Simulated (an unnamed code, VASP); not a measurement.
## SnTe: VASP beside the unnamed code

```
CELL_PARAMETERS angstrom
4.48475 0.00000 0.00000
0.00000 4.48475 0.00000
0.00000 0.00000 3.18930
ATOMIC_POSITIONS crystal
Sn 0.50000 0.50000 0.00000
Te 0.00000 0.00000 0.00000
```

Alike in both runs: functional PBE; k mesh 12 × 12 × 16; occupations gaussian, width 0.1 eV; no spin polarisation.

The unnamed code relaxed the structure, and its values are those at the end. VASP's run is a single point on that final structure, the one shown.

|  | VASP | unnamed code |
| --- | --- | --- |
| version | VASP 6.6.1 | unnamed code |
| potentials or method | VASP PAW PBE potentials, release 64 (Sn_d, Te) | scalar-relativistic, plane waves, PAW |
| plane-wave cutoff (eV) | 520 | 420 |
| valence electrons in the cell | 20 | 30 |

```tsv
	VASP	unnamed code	unnamed code less VASP
gap on the k mesh at the Fermi level (eV)	none	none	-
pressure (GPa)	0.0	0.0	+0.03
```

A gap of «none» marks a metal or a gap that the smearing closes. With one functional, cell and mesh, what is left measures potentials, basis and numerics. VASP's potentials hold 20 valence electrons a cell and the unnamed code's 30, so a difference there can come from the potentials and not from the codes.

Neither program's run includes spin-orbit coupling.

Time and hardware:

- unnamed code: 48 s of wall time on 1 thread of an Intel Xeon 6975P-C (Granite Rapids), started by `dft run input.yaml --threads 1 --pin off --max-ram 2560MiB --backend cpu --events-out ev --progress --plain --runs-dir out`.

Each run was timed once on a shared host, so it is rough. The unnamed code's time covers its whole relaxation, of 6 steps. The unnamed code was a development build.
